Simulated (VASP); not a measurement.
# TiSi12N16 (a cell with a defect) in VASP: a series of runs

The runs below take TiSi12N16 (a cell with a defect) through single point, with PBE.

Program: VASP 6.6.1. These are calculated values, not measurements. Logs are shortened: lines on timing, memory, paths and dates and some standing lists are left out, and cuts for length are marked.

### 1 The cell of the first run

The cell holds a defect, 29 atoms: a = 7.663 Å, b = 7.663 Å, c = 5.852 Å, α = 90.00°, β = 90.00°, γ = 120.00°.

### 2 Single point, PBE

The input, INCAR:

```
SYSTEM = TiSi12N16
  PREC = Accurate
  ENCUT = 520
  EDIFF = 1E-6
  ISMEAR = -1
  SIGMA = 0.01
  LREAL = Auto
  LASPH = .TRUE.
  NELM = 120
  ALGO = Normal
  ISIF = 2
  LWAVE = .FALSE.
  LCHARG = .FALSE.
  GGA = PE
  NBANDS = 90
  GGA_COMPAT = .FALSE.
  ISYM = -1
```

The input, KPOINTS:

```
explicit points
4
Reciprocal
  0.25000000   0.25000000   0.25000000 2
  0.25000000   0.25000000   0.75000000 2
  0.25000000   0.75000000   0.25000000 2
  0.25000000   0.75000000   0.75000000 2
```

The input, POSCAR:

```
TiSi12N16
1.0
    7.6633883300      0.0000000000      0.0000000000
   -3.8316941700      6.6366889800      0.0000000000
    0.0000000000      0.0000000000      5.8522780000
Si N Ti
12 16 1
Direct
    0.2297091600      0.8214449600      0.3750469800
    0.4072071400      0.2295008500      0.1288119000
    0.8206682000      0.5897461900      0.1285376500
    0.1770855700      0.4073931000      0.3760210000
    0.5904740600      0.7675580100      0.3757679600
    0.7679733800      0.1757161100      0.1295465100
    0.2297751400      0.8263745100      0.8792393800
    0.4015941100      0.2288984000      0.6240475800
    0.8260173700      0.5952355500      0.6238760800
    0.1716352700      0.4017524400      0.8806742100
    0.5964291000      0.7682632000      0.8805839000
    0.7680851900      0.1704626100      0.6253130800
    0.3325685300      0.6661347000      0.3784035000
    0.6651249700      0.3310291400      0.1261714300
    0.9679555100      0.6629689300      0.3721747600
    0.3014224400      0.9684795100      0.1311068000
    0.6621543600      0.6915885900      0.1321524800
    0.3353819600      0.3052541500      0.3725533100
    0.0297414600      0.3342374500      0.1324289000
    0.6961208000      0.0285637100      0.3733335600
    0.3325182200      0.6656297900      0.8765340400
    0.6653199100      0.3313784000      0.6280123600
    0.9650089800      0.6752102900      0.8794118700
    0.2899858000      0.9656919400      0.6239777100
    0.6752703800      0.7080512400      0.6250180200
    0.3223719400      0.2889140800      0.8794690000
    0.0327625100      0.3220686800      0.6251041500
    0.7075424900      0.0314145200      0.8807385100
   -0.0013644200     -0.0014131800     -0.2477457500
```

Potentials or basis: VASP PAW PBE potentials, release 64 (Si, N, Ti_sv).

On the command line:

```bash
cat potpaw_PBE.64/Si/POTCAR potpaw_PBE.64/N/POTCAR potpaw_PBE.64/Ti_sv/POTCAR > POTCAR
mpirun -np 1 vasp_std > vasp.out
```

OUTCAR:

```text
SYSTEM = TiSi12N16
   PREC = Accurate
   ENCUT = 520
   EDIFF = 1E-6
   ISMEAR = -1
   LREAL = Auto
   LASPH = .TRUE.
   NELM = 120
   ISIF = 2
   GGA = PE
   ISYM = -1

 ion  position               nearest neighbor table
   1  0.230  0.821  0.375-  13 1.73  16 1.73  24 1.75  15 1.75   7 2.90   7 2.95   4 2.99   5 2.99
                             9 3.06   2 3.07   3 3.08   8 3.08
   2  0.407  0.230  0.129-  14 1.72  18 1.73  16 1.74  26 1.75   8 2.90   8 2.95   3 2.99   6 2.99
                             7 3.05   1 3.07   4 3.08  10 3.08
   3  0.821  0.590  0.129-  15 1.73  14 1.73  17 1.74  23 1.75   9 2.90   9 2.95   2 2.99   6 2.99
                            11 3.05   5 3.08   1 3.08   7 3.09
   4  0.177  0.407  0.376-  19 1.73  13 1.73  18 1.74  27 1.75  10 2.90  10 2.95   5 2.98   1 2.99
                             8 3.05   2 3.08   6 3.08  12 3.09
   5  0.590  0.768  0.376-  13 1.72  17 1.73  20 1.74  25 1.75  11 2.90  11 2.95   4 2.98   1 2.99
                            12 3.05   6 3.07   3 3.08   9 3.08
   6  0.768  0.176  0.130-  14 1.73  20 1.73  28 1.75  19 1.75  12 2.90  12 2.95   3 2.99   2 2.99
                            10 3.05   5 3.07   4 3.08  11 3.08
   7  0.230  0.826  0.879-  16 1.75  24 1.76  21 1.76  23 1.76  29 2.79   1 2.90   1 2.95   2 3.05
                            10 3.06  11 3.06   8 3.07   9 3.08   3 3.09
   8  0.402  0.229  0.624-  18 1.75  24 1.75  26 1.76  22 1.76  29 2.79   2 2.90   2 2.95   4 3.05
                             9 3.05  12 3.06   7 3.07  10 3.07   1 3.08
   9  0.826  0.595  0.624-  15 1.75  25 1.76  23 1.76  22 1.77  29 2.79   3 2.90   3 2.95   8 3.05
[... 8 lines left out ...]
  14  0.665  0.331  0.126-   2 1.72   6 1.73   3 1.73
  15  0.968  0.663  0.372-   3 1.73   9 1.75   1 1.75
  16  0.301  0.968  0.131-   1 1.73   2 1.74   7 1.75
  17  0.662  0.692  0.132-   5 1.73   3 1.74  11 1.75
  18  0.335  0.305  0.373-   2 1.73   4 1.74   8 1.75
[... 8 lines left out ...]
  27  0.033  0.322  0.625-   4 1.75  10 1.76  12 1.76
  28  0.708  0.031  0.881-   6 1.75  11 1.75  12 1.76
  29  0.999  0.999  0.752-  12 2.78  11 2.78   8 2.79   7 2.79  10 2.79   9 2.79

IMPORTANT INFORMATION: All symmetrisations will be switched off!
NOSYMM: (Re-)initialisation of all symmetry stuff for point group C_1.

----------------------------------------------------------------------------------------

                                     Primitive cell

  volume of cell :     297.6441

  direct lattice vectors                    reciprocal lattice vectors
     7.663388330  0.000000000  0.000000000     0.130490582  0.075338772  0.000000000
    -3.831694170  6.636688980  0.000000000     0.000000000  0.150677545  0.000000000
     0.000000000  0.000000000  5.852278000     0.000000000  0.000000000  0.170873632

  length of vectors
     7.663388330  7.663388339  5.852278000     0.150677545  0.150677545  0.170873632

  position of ions in fractional coordinates (direct lattice)
     0.229709160  0.821444960  0.375046980
     0.407207140  0.229500850  0.128811900
     0.820668200  0.589746190  0.128537650
[... 106 lines left out ...]
   ISMEAR =    -1;   SIGMA  =   0.01  broadening in eV -4-tet -1-fermi 0-gaus
   EFERMI_NEDOS =   21; number of points for ismear=-14 and -15
   IALGO  =     38    algorithm
   IMIX   =      4    mixing-type and parameters
     AMIX     =   0.40;   BMIX     =  1.00
     AMIX_MAG =   1.60;   BMIX_MAG =  1.00
  volume/ion in A,a.u.               =      10.26        69.26
  Fermi-wavevector in a.u.,A,eV,Ry     =   1.273166  2.405935 22.054393  1.620952
  Thomas-Fermi vector in A             =   2.406005
   LORBIT       =      0    0 simple, 1 ext, 2 COOP (PROOUT), +10 PAW based schemes
   GGA     = PE    functional components
   LHFCALC =     F    Hartree Fock is set to
   AEXX    =    0.0000 exact exchange contribution
   IVDW    =     0    specifies the selected vdW correction
   LEPSILON=     F    determine dielectric tensor
   LRPA    =     F    only Hartree local field effects (RPA)
 non-spin polarized calculation
  energy-cutoff  :      520.00
  volume of cell :      297.64
 maximum number of plane-waves:      8019
 NGX is ok and might be reduce to    56
   NGX = 29   NGY = 29   NGZ = 21

 number of electron     139.9999992 magnetization

 Free energy of the ion-electron system (eV)
  ---------------------------------------------------
  ext. energy  EPLUGINS =         0.00000000
  ---------------------------------------------------
  free energy    TOTEN  =      -231.99583147 eV

  energy without entropy =     -231.99583147  energy(sigma->0) =     -231.99583147

 E-fermi :  10.9454     XC(G=0): -11.1124

 val. band max:       10.7428563534   @ k =   0.2500   0.2500   0.2500
 cond. band min:      11.1454865854   @ k =   0.2500   0.2500   0.7500
 fundamental gap:      0.4026302321
 Fermi energy:        10.9453538510

 k-point     1 :       0.2500    0.2500    0.2500
  band No.  band energies     occupation
      1     -45.6842      2.00000
      2     -22.2357      2.00000
      3     -22.0539      2.00000
      4     -22.0261      2.00000
      5     -10.3514      2.00000
      6      -9.8839      2.00000
[... 329 lines left out ...]
     81      13.0664      0.00000
     82      13.2747      0.00000
 [bands above 82 left out]

------------------------ aborting loop because EDIFF is reached ----------------------------------------

  FORCE on cell =-STRESS in cart. coord.  units (eV):
  Direction    XX          YY          ZZ          XY          YZ          ZX
  --------------------------------------------------------------------------------------
  -------------------------------------------------------------------------------------
  Total       -0.3212185      0.1276298     16.1310194     -0.2541595     -0.0059320     -0.0030429
  in kB       -1.7290750      0.6870135     86.8310692     -1.3681060     -0.0319312     -0.0163793
  external PRESSURE =      28.5963359 kB  Pullay stress =       0.0000000 kB

 VOLUME and BASIS-vectors are now :
 -----------------------------------------------------------------------------
  energy-cutoff  :      520.00
  volume of cell :      297.64
      direct lattice vectors                 reciprocal lattice vectors
     7.663388330  0.000000000  0.000000000     0.130490582  0.075338772  0.000000000
    -3.831694170  6.636688980  0.000000000     0.000000000  0.150677545  0.000000000
     0.000000000  0.000000000  5.852278000     0.000000000  0.000000000  0.170873632

 POSITION                                       TOTAL-FORCE (eV/Angst)
 -----------------------------------------------------------------------------------
     -1.38718      5.45167      2.19488        -0.082283     -0.142681     -0.044518
      2.24121      1.52313      0.75384         0.003946      0.042547      0.020899
      4.02937      3.91396      0.75224         0.038329     -0.088310      0.021942
     -0.20393      2.70374      2.20058        -0.040305      0.091519     -0.022797
      1.58398      5.09404      2.19910        -0.011285     -0.040678     -0.025326
      5.21199      1.16617      0.75814         0.084004      0.140548      0.045175
[... 21 lines left out ...]
      5.30180      0.20849      5.15433         0.049599      0.079143     -0.089475
      3.82665      6.62731      4.40240         0.005176     -0.008710     -0.001997
 -----------------------------------------------------------------------------------
    total drift:                               -0.000631     -0.017353     -0.010770

  FREE ENERGIE OF THE ION-ELECTRON SYSTEM (eV)
  ---------------------------------------------------
  free  energy   TOTEN  =      -231.9958314733 eV

  energy  without entropy=     -231.9958314728  energy(sigma->0) =     -231.99583147
```

stdout:

```text
POSCAR found type information on POSCAR SiN Ti
 POSCAR found :  3 types and      29 ions
 scaLAPACK will be used
 LDA part: xc-table for (Slater+PW92), standard interpolation
 POSCAR, INCAR and KPOINTS ok, starting setup
 FFT: planning ... GRIDC
 FFT: planning ... GRID_SOFT
 FFT: planning ... GRID
 WAVECAR not read
 entering main loop
```

Run time: 2.8 min. Hardware: 1 thread of Intel Xeon 6975P-C (Granite Rapids), shared host; peak memory 0.44 GiB.

What came out:

| Item | Value |
| --- | --- |
| Free energy | -231.9958 eV |
| Pressure | 2.9 GPa |
| Largest force | 0.262 eV/Å |
| Band gap on the k mesh | 0.40 eV |

Forces in eV/Å, atoms in the order of the input:
```
Si  -0.082 -0.143 -0.045
Si   0.004  0.043  0.021
Si   0.038 -0.088  0.022
Si  -0.040  0.092 -0.023
Si  -0.011 -0.041 -0.025
Si   0.084  0.141  0.045
Si  -0.097 -0.127  0.105
Si   0.041  0.082 -0.077
Si   0.009 -0.046 -0.045
Si  -0.004  0.051  0.045
Si  -0.053 -0.087  0.081
Si   0.084  0.135 -0.104
N   -0.031 -0.063  0.035
N    0.034  0.060 -0.034
N    0.150  0.129  0.171
N    0.059  0.056 -0.114
N    0.028  0.061 -0.160
N   -0.028 -0.054  0.156
N   -0.147 -0.130 -0.171
N   -0.056 -0.058  0.116
N   -0.002 -0.010  0.064
N    0.010  0.009 -0.062
N    0.073  0.055 -0.083
N   -0.046 -0.080  0.087
N   -0.045  0.061  0.050
N    0.045 -0.060 -0.048
N   -0.071 -0.057  0.085
N    0.050  0.079 -0.089
Ti   0.005 -0.009 -0.002
```

Caveat: semilocal functionals underestimate gaps, and a narrow one can read as zero.

### 3 Single point, PBE

The input, INCAR:

```
SYSTEM = TiSi12N16
ALGO     = Normal         ! electronic algorithm
EDIFF    = 1E-6           ! SCF threshold, eV
ENCUT    = 520            ! plane-wave cutoff, eV
GGA      = PE             ! functional
GGA_COMPAT= .FALSE.      
ISIF     = 2              ! what is computed and relaxed
ISMEAR   = -1             ! smearing method
ISYM     = -1           
LASPH    = .TRUE.         ! aspherical terms in the spheres
LCHARG   = .FALSE.        ! write CHGCAR
LREAL    = Auto         
LWAVE    = .FALSE.        ! write WAVECAR
NBANDS   = 90             ! bands
NELECT   = 138.0        
NELM     = 120            ! most SCF steps
PREC     = Accurate       ! precision mode
SIGMA    = 0.01           ! smearing width, eV
```

KPOINTS is that of step 2.

The input, POSCAR:

```
TiSi12N16
1.0
    7.6633883300      0.0000000000      0.0000000000
   -3.8316941700      6.6366889800      0.0000000000
    0.0000000000      0.0000000000      5.8522780000
Si N Ti
12 16 1
Direct
    0.2300257100      0.8229503300      0.3755909700
    0.4096201200      0.2354442900      0.1314977100
    0.8255542400      0.5898621700      0.1298746600
    0.1763858100      0.4074421100      0.3753536700
    0.5919712200      0.7691412800      0.3738080400
    0.7636203500      0.1731613700      0.1296098200
    0.2349943300      0.8257149400      0.8706240500
    0.4066337900      0.2297284400      0.6264266000
    0.8222424300      0.5914491300      0.6248766500
    0.1730755100      0.4090126300      0.8703437400
    0.5889658700      0.7634104100      0.8687193500
    0.7686161700      0.1759250200      0.6246405300
    0.3330327600      0.6667022700      0.3649023000
    0.6660179100      0.3324089100      0.1272496000
    0.9685017300      0.6658108100      0.3777925800
    0.2817708800      0.9699620900      0.1233348800
    0.6850040200      0.7149359900      0.1206674400
    0.3316901200      0.3016435800      0.3789868200
    0.0296310900      0.3142265200      0.1225226500
    0.6969574200      0.0294424500      0.3765822100
    0.3325900800      0.6664738300      0.8730102900
    0.6655816100      0.3321623500      0.6353181800
    0.9689928700      0.6846576700      0.8777085000
    0.3016710200      0.9694251100      0.6236498700
    0.6668675700      0.6971799000      0.6212237400
    0.3136526500      0.2839964900      0.8795524900
    0.0301255400      0.3331219900      0.6224304600
    0.7168910800      0.0289139400      0.8769013500
   -0.0006937600     -0.0005655500      0.0000324900
```

Potentials or basis: VASP PAW PBE potentials, release 64 (Si, N, Ti_sv).

On the command line:

```bash
cat potpaw_PBE.64/Si/POTCAR potpaw_PBE.64/N/POTCAR potpaw_PBE.64/Ti_sv/POTCAR > POTCAR
mpirun -np 1 vasp_std > vasp.out
```

OUTCAR:

```text
SYSTEM = TiSi12N16
   EDIFF = 1E-6
   ENCUT = 520
   GGA = PE
   ISIF = 2
   ISMEAR = -1
   ISYM = -1
   LASPH = .TRUE.
   LREAL = Auto
   NELECT = 138.0
   NELM = 120
   PREC = Accurate

 ion  position               nearest neighbor table
   1  0.230  0.823  0.376-  13 1.73  24 1.75  15 1.75  16 1.78   7 2.90   7 2.96   4 3.00   5 3.00
[... 550 lines left out ...]
  -------------------------------------------------------------------------------------
  Total      -19.5694303    -19.1677725    -18.4347799      0.2195748     -0.4924520     -0.1444601
  in kB     -105.3395643   -103.1774956    -99.2318969      1.1819410     -2.6508019     -0.7776088
  external PRESSURE =    -102.5829856 kB  Pullay stress =       0.0000000 kB

 VOLUME and BASIS-vectors are now :
 -----------------------------------------------------------------------------
  energy-cutoff  :      520.00
  volume of cell :      297.64
      direct lattice vectors                 reciprocal lattice vectors
     7.663388330  0.000000000  0.000000000     0.130490582  0.075338772  0.000000000
    -3.831694170  6.636688980  0.000000000     0.000000000  0.150677545  0.000000000
     0.000000000  0.000000000  5.852278000     0.000000000  0.000000000  0.170873632

 POSITION                                       TOTAL-FORCE (eV/Angst)
 -----------------------------------------------------------------------------------
     -1.39052      5.46167      2.19806        -0.067137     -0.082916      0.035005
      2.23693      1.56257      0.76956        -0.122499     -0.002622      0.011784
      4.06637      3.91473      0.76006        -0.079996     -0.043565      0.000712
     -0.20948      2.70407      2.19667         0.042392      0.026757     -0.022604
      1.58939      5.10455      2.18763         0.065554     -0.112908      0.009993
      5.18842      1.14922      0.75851         0.124177      0.073029     -0.055748
[... 21 lines left out ...]
      5.38303      0.19189      5.13187        -0.052287      0.083626      0.040729
      3.82854      6.63294      0.00019        -0.005761     -0.006041      0.002587
 -----------------------------------------------------------------------------------
    total drift:                               -0.008027     -0.013161      0.000464

  FREE ENERGIE OF THE ION-ELECTRON SYSTEM (eV)
  ---------------------------------------------------
  free  energy   TOTEN  =      -252.4131040705 eV

  energy  without entropy=     -252.4024291648  energy(sigma->0) =     -252.40776662
```

stdout:

```text
POSCAR found type information on POSCAR SiN Ti
 POSCAR found :  3 types and      29 ions
 scaLAPACK will be used
 LDA part: xc-table for (Slater+PW92), standard interpolation
 POSCAR, INCAR and KPOINTS ok, starting setup
 FFT: planning ... GRIDC
 FFT: planning ... GRID_SOFT
 FFT: planning ... GRID
 WAVECAR not read
 entering main loop
 the old and the new charge density differ
 old charge density:   140.00000 new  138.00000
    0.418E+01
```

It took 3.1 min on 1 thread of Intel Xeon 6975P-C (Granite Rapids), shared host; peak memory 0.42 GiB.

Results:

```
Free energy   : -252.4131 eV
Largest force : 0.154 eV/Å
```

Forces in eV/Å, atoms in the order of the input:
```
Si  -0.067 -0.083  0.035
Si  -0.122 -0.003  0.012
Si  -0.080 -0.044  0.001
Si   0.042  0.027 -0.023
Si   0.066 -0.113  0.010
Si   0.124  0.073 -0.056
Si  -0.123 -0.071  0.058
Si  -0.064  0.112 -0.014
Si  -0.042 -0.032  0.020
Si   0.075  0.046  0.002
Si   0.127  0.006 -0.009
Si   0.063  0.085 -0.036
N   -0.039 -0.012  0.068
N    0.030  0.035 -0.087
N    0.101  0.081 -0.056
N    0.051 -0.083 -0.044
N    0.007  0.039  0.105
N    0.061 -0.008 -0.074
N   -0.048 -0.107  0.022
N   -0.020  0.104  0.055
N   -0.030 -0.037  0.086
N    0.041  0.016 -0.068
N    0.047  0.107 -0.024
N    0.020 -0.102 -0.054
N   -0.058  0.010  0.078
N   -0.005 -0.043 -0.106
N   -0.099 -0.082  0.056
N   -0.052  0.084  0.041
Ti  -0.006 -0.006  0.003
```

Caveat: the cell carries a net charge on a neutralising background, which shifts energy and pressure; the cell is charged against a uniform background, so pressure and absolute levels hang on convention.

(Part 1 of 2 ends here.)
